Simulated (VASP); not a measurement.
# BN (Cm) in VASP: relaxation of shape and atoms at fixed volume with PBEsol

Aim: the relaxation of shape and atoms at fixed volume of BN with PBEsol.

Everything below comes from runs of VASP 6.6.1. Logs are shortened: lines on timing, memory, paths and dates and some standing lists are left out, and cuts for length are marked.

### 1 The cell of the first run

The typed cell holds 2 atoms: a = 2.521 Å, b = 2.521 Å, c = 3.809 Å, α = 90.07°, β = 109.25°, γ = 120.00°.

### 2 Relaxation of shape and atoms at fixed volume, PBEsol (9.69 Å³/atom)

Contents of INCAR:

```
SYSTEM = BN
ALGO     = Normal         ! electronic algorithm
EDIFF    = 1E-7           ! SCF threshold, eV
EDIFFG   = -0.001         ! ionic threshold
ENCUT    = 600            ! plane-wave cutoff, eV
GGA      = PS             ! functional
IBRION   = 2              ! ionic algorithm
ISIF     = 4              ! what is computed and relaxed
ISMEAR   = 0              ! smearing method
LASPH    = .TRUE.         ! aspherical terms in the spheres
LCHARG   = .FALSE.        ! write CHGCAR
LREAL    = .FALSE.        ! projectors in reciprocal space
LWAVE    = .FALSE.        ! write WAVECAR
NELM     = 100            ! most SCF steps
NSW      = 80             ! ionic steps
PREC     = Accurate       ! precision mode
SIGMA    = 0.01           ! smearing width, eV
```

Contents of KPOINTS:

```
k-points
0
G
  12 12 12
  0 0 0
```

Contents of POSCAR:

```
BN
1.0
    2.5107425926      0.0015471157     -0.2243707265
   -1.2466784059      2.1793672977      0.2243315036
   -0.9405029204     -0.9116215504      3.5764986291
B N
1 1
Direct
    0.9908805793      0.9913440608     -0.0063894388
    0.6572684207      0.3245399392      0.9931944388
```

Potentials or basis: VASP PAW PBE potentials, release 64 (B, N).

The run is started by

```sh
$ cat potpaw_PBE.64/B/POTCAR potpaw_PBE.64/N/POTCAR > POTCAR
$ mpirun -np 1 vasp_std > vasp.out
```

OUTCAR:

```text
SYSTEM = BN
   EDIFF = 1E-7
   EDIFFG = -0.001
   ENCUT = 600
   GGA = PS
   IBRION = 2
   ISIF = 4
   ISMEAR = 0
   LASPH = .TRUE.
   LREAL = .FALSE.
   NELM = 100
   NSW = 80
   PREC = Accurate

 ion  position               nearest neighbor table
   1  0.991  0.991  0.994-   2 1.46   2 1.46   2 1.46
   2  0.657  0.325  0.993-   1 1.46   1 1.46   1 1.46

  LATTYP: Found a base centered monoclinic cell.
 ALAT       =     4.3660562292
 B/A-ratio  =     0.5773546737
 C/A-ratio  =     0.8730782920
 COS(beta)  =    -0.3832193356

  Lattice vectors:

 A1 = (  -1.2466784059,   2.1793672977,   0.2243315036)
 A2 = (  -2.5107425926,  -0.0015471157,   0.2243707265)
 A3 = (   1.5702396722,  -0.9100744347,   3.3521279026)

Analysis of symmetry for initial positions (statically):
=====================================================================
 Subroutine PRICEL returns:
 Original cell was already a primitive cell.

 Routine SETGRP: Setting up the symmetry group for a
 base centered monoclinic supercell.

 Subroutine GETGRP returns: Found  2 space group operations
 (whereof  1 operations were pure point group operations)
 out of a pool of  4 trial point group operations.

The static configuration has the point symmetry C_1 .
 The point group associated with its full space group is C_1h.

Analysis of symmetry for dynamics (positions and initial velocities):
=====================================================================
 Subroutine PRICEL returns:
 Original cell was already a primitive cell.

 Routine SETGRP: Setting up the symmetry group for a
 base centered monoclinic supercell.

 Subroutine GETGRP returns: Found  2 space group operations
 (whereof  1 operations were pure point group operations)
 out of a pool of  4 trial point group operations.

The dynamic configuration has the point symmetry C_1 .
 The point group associated with its full space group is C_1h.

 Subroutine INISYM returns: Found  2 space group operations
 (whereof  1 operations are pure point group operations),
 and found     1 'primitive' translations

----------------------------------------------------------------------------------------

                                     Primitive cell

  volume of cell :      19.3751

  direct lattice vectors                    reciprocal lattice vectors
     2.510742593  0.001547116 -0.224370727     0.412849214  0.219237647  0.164447891
    -1.246678406  2.179367298  0.224331504     0.010271305  0.452572112  0.118058114
    -0.940502920 -0.911621550  3.576498629     0.025255735 -0.014633215  0.282514616

  length of vectors
     2.520748497  2.520748597  3.808797978     0.495532772  0.467829813  0.284018471

  position of ions in fractional coordinates (direct lattice)
     0.990880579  0.991344061  0.993610561
     0.657268421  0.324539939  0.993194439

  ion indices of the primitive-cell ions
   primitive index   ion index
                 1           1
                 2           2

----------------------------------------------------------------------------------------

 KPOINTS: k-points

Automatic generation of k-mesh.
 Grid dimensions read from file:
 generate k-points for:   12   12   12

 Generating k-lattice:

  Cartesian coordinates                     Fractional coordinates (reciprocal lattice)
     0.034404101  0.018269804  0.013703991     0.083333333  0.000000000  0.000000000
     0.000855942  0.037714343  0.009838176     0.000000000  0.083333333  0.000000000
     0.002104645 -0.001219435  0.023542885     0.000000000  0.000000000  0.083333333

  Length of vectors
     0.041294398  0.038985818  0.023668206

  Shift w.r.t. Gamma in fractional coordinates (k-lattice)
     0.000000000  0.000000000  0.000000000

 Subroutine IBZKPT returns following result:
 ===========================================

 Found    476 irreducible k-points:

 Following reciprocal coordinates:
            Coordinates               Weight
  0.000000  0.000000  0.000000      1.000000
  0.083333 -0.000000  0.000000      4.000000
  0.166667  0.000000  0.000000      4.000000
  0.250000  0.000000 -0.000000      4.000000
  0.333333  0.000000  0.000000      4.000000
  0.416667  0.000000  0.000000      4.000000
[... 16 lines left out ...]
  0.250000  0.166667  0.000000      4.000000
  0.333333  0.166667 -0.000000      4.000000
 [... further k-points ...]
   k-points           NKPTS =    476   k-points in BZ     NKDIM =    476   number of bands    NBANDS=      8
   number of dos      NEDOS =    301   number of ions     NIONS =      2
   total plane-waves  NPLWV =  12000
   dimension x,y,z NGX =    20 NGY =   20 NGZ =   30
   dimension x,y,z NGXF=    40 NGYF=   40 NGZF=   60
   ions per type =               1   1
   NGX,Y,Z   is equivalent  to a cutoff of  13.19, 13.19, 13.09 a.u.
   NGXF,Y,Z  is equivalent  to a cutoff of  26.38, 26.38, 26.19 a.u.
 SYSTEM =  BN
   PREC   = accura    normal or accurate (medium, high low for compatibility)
   ISTART =      0    job   : 0-new  1-cont  2-samecut
   ICHARG =      2    charge: 1-file 2-atom 10-const
   ISPIN  =      1    spin polarized calculation?
   LNONCOLLINEAR =      F non collinear calculations
   LSORBIT =      F    spin-orbit coupling
   LASPH  =      T    aspherical Exc in radial PAW
   ENCUT  =  600.0 eV  44.10 Ry    6.64 a.u.   5.03  5.03  7.61*2*pi/ulx,y,z
   NELM   =    100;   NELMIN=  2; NELMDL= -5     # of ELM steps
   EDIFF  = 0.1E-06   stopping-criterion for ELM
   LREAL  =      F    real-space projection
   EDIFFG = -.1E-02   stopping-criterion for IOM
   NSW    =     80    number of steps for IOM
   IBRION =      2    ionic relax: 0-MD 1-quasi-New 2-CG
   NFREE  =      1    steps in history (QN), initial steepest desc. (CG)
   ISIF   =      4    stress and relaxation
   ISYM   =      2    0-nonsym 1-usesym 2-fastsym
   POTIM  = 0.5000    time-step for ionic-motion
   TEBEG  =    0.0;   TEEND  =   0.0 temperature during run
   PSTRESS=    0.0 pullay stress
   NELECT =       8.0000    total number of electrons
   NUPDOWN=      -1.0000    fix difference up-down
   EMIN   =  10.00;   EMAX   =-10.00  energy-range for DOS
   EFERMI =   0.00;   METHOD = LEGACY
   ISMEAR =     0;   SIGMA  =   0.01  broadening in eV -4-tet -1-fermi 0-gaus
   EFERMI_NEDOS =   21; number of points for ismear=-14 and -15
   IALGO  =     38    algorithm
   IMIX   =      4    mixing-type and parameters
     AMIX     =   0.40;   BMIX     =  1.00
     AMIX_MAG =   1.60;   BMIX_MAG =  1.00
  volume/ion in A,a.u.               =       9.69        65.37
  Fermi-wavevector in a.u.,A,eV,Ry     =   1.219055  2.303680 20.219546  1.486095
  Thomas-Fermi vector in A             =   2.354320
   LORBIT       =      0    0 simple, 1 ext, 2 COOP (PROOUT), +10 PAW based schemes
   GGA     = PS    functional components
   LHFCALC =     F    Hartree Fock is set to
   AEXX    =    0.0000 exact exchange contribution
   IVDW    =     0    specifies the selected vdW correction
   LEPSILON=     F    determine dielectric tensor
   LRPA    =     F    only Hartree local field effects (RPA)
 conjugate gradient relaxation of ions
 non-spin polarized calculation
 Gauss-broadening in eV      SIGMA  =   0.01
  energy-cutoff  :      600.00
  volume of cell :       19.38
 maximum number of plane-waves:       660
   NGX =  9   NGY =  9   NGZ = 15

--------------------------------------- Ionic step        1  -------------------------------------------

 number of electron       8.0000000 magnetization

 Free energy of the ion-electron system (eV)
  ---------------------------------------------------
  ext. energy  EPLUGINS =         0.00000000
  ---------------------------------------------------
  free energy    TOTEN  =       -18.28495728 eV

  energy without entropy =      -18.28495728  energy(sigma->0) =      -18.28495728

------------------------ aborting loop because EDIFF is reached ----------------------------------------

  FORCE on cell =-STRESS in cart. coord.  units (eV):
  Direction    XX          YY          ZZ          XY          YZ          ZX
  --------------------------------------------------------------------------------------
  -------------------------------------------------------------------------------------
  Total       -0.7547139     -0.7583850     -0.0477023     -0.0032018     -0.0366680      0.0632887
  in kB      -62.4091398    -62.7127112     -3.9446235     -0.2647633     -3.0321669      5.2334992
  external PRESSURE =     -43.0221582 kB  Pullay stress =       0.0000000 kB
[... 93 lines left out ...]
  energy  without entropy=      -18.2892517654  energy(sigma->0) =      -18.28925177

--------------------------------------- Ionic step        4  -------------------------------------------

 number of electron       8.0000000 magnetization

 Free energy of the ion-electron system (eV)
  ---------------------------------------------------
  ext. energy  EPLUGINS =         0.00000000
  ---------------------------------------------------
  free energy    TOTEN  =       -18.28925209 eV

  energy without entropy =      -18.28925209  energy(sigma->0) =      -18.28925209

 E-fermi :   1.7540     XC(G=0):  -9.8253

 val. band max:        1.6269834517   @ k =   0.3333   0.3333   0.0833
 cond. band min:       5.8949751257   @ k =   0.5000   0.5000   0.5000
 fundamental gap:      4.2679916740
 Fermi energy:         1.7540263768

 k-point     1 :       0.0000    0.0000    0.0000
  band No.  band energies     occupation
      1     -16.0550      2.00000
      2      -2.8396      2.00000
      3       0.3366      2.00000
      4       0.3369      2.00000
      5       6.3290      0.00000
      6      13.1997      0.00000
      7      13.2007      0.00000
      8      14.5597      0.00000
[... 243 lines left out ...]
 k-point    24 :       0.3333    0.1667   -0.0000
  band No.  band energies     occupation
      1     -12.9450      2.00000
      2      -6.3906      2.00000
      3      -3.6763      2.00000
      4       0.4442      2.00000
      5       6.7657      0.00000
      6      13.0578      0.00000
      7      14.6051      0.00000
      8      17.5575      0.00000

 [... further k-points ...]
[... 5 lines left out ...]
  --------------------------------------------------------------------------------------
  -------------------------------------------------------------------------------------
  Total       -0.0495390     -0.0493824     -0.0486302      0.0001367      0.0002095     -0.0003586
  in kB       -4.0964971     -4.0835526     -4.0213474      0.0113017      0.0173279     -0.0296572
  external PRESSURE =      -4.0671323 kB  Pullay stress =       0.0000000 kB
[... 17 lines left out ...]
  FREE ENERGIE OF THE ION-ELECTRON SYSTEM (eV)
  ---------------------------------------------------
  free  energy   TOTEN  =       -18.2892520933 eV

  energy  without entropy=      -18.2892520933  energy(sigma->0) =      -18.28925209

 reached required accuracy - stopping structural energy minimisation
```

It took 73 s on 1 thread of Intel Xeon 6975P-C (Granite Rapids), shared host; peak memory 0.2 GiB.

What came out:

- Free energy: -18.2893 eV
- Energy gained by relaxing: 2.1 meV/atom
- Ionic steps: 4
- Pressure after relaxing: -0.4 GPa
- Band gap on the k mesh: 4.27 eV (least direct gap 4.62 eV)

The path:
| step | energy change (eV) | largest force (eV/Å) | pressure (GPa) | volume (Å³) |
| --- | --- | --- | --- | --- |
| 1 | 0.0000 | 0.0008 | -4.30 | 19.38 |
| 2 | -0.0043 | 0.0029 | -0.51 | 19.38 |
| 3 | -0.0043 | 0.0030 | -0.41 | 19.38 |
| 4 | -0.0043 | 0.0007 | -0.41 | 19.38 |

Final structure:
```cif
data_structure
_symmetry_space_group_name_H-M 'P 1'
_symmetry_Int_Tables_number 1
_cell_length_a 2.5059
_cell_length_b 2.5059
_cell_length_c 3.8444
_cell_angle_alpha 90.068
_cell_angle_beta 108.949
_cell_angle_gamma 120.000
_cell_volume 19.38
loop_
_atom_site_label
_atom_site_type_symbol
_atom_site_fract_x
_atom_site_fract_y
_atom_site_fract_z
_atom_site_occupancy
B1 B 0.99085 0.99133 0.99356 1
N1 N 0.65730 0.32456 0.99325 1
```

Levels at points of the mesh, in eV from the valence-band top:
```
           k point  band 1  band 2  band 3  band 4  band 5  band 6  band 7  band 8
(0.00, 0.00, 0.00)  -17.68   -4.47   -1.29   -1.29    4.70   11.57   11.57   12.93
(0.50, 0.00, 0.00)  -14.47   -8.84   -4.12   -1.11    4.28    9.81   13.68   16.56
(0.00, 0.50, 0.00)  -14.51   -8.92   -4.09   -0.69    5.11    9.72   12.63   14.35
(0.50, 0.50, 0.00)  -14.51   -8.92   -4.09   -0.69    5.12    9.71   12.62   14.33
(0.00, 0.00, 0.50)  -17.51   -5.99   -1.30   -1.30    9.32   11.53   11.53   11.75
(0.50, 0.50, 0.50)  -14.47   -8.84   -4.12   -1.12    4.27    9.81   13.70   16.59
```

Caveat: the PAW data sets were made with another functional, which shifts forces and pressure a little; this functional lacks dispersion, which binds layers or chains, so the pressure and a relaxed spacing across them are unreliable. A k mesh can miss the band edges.
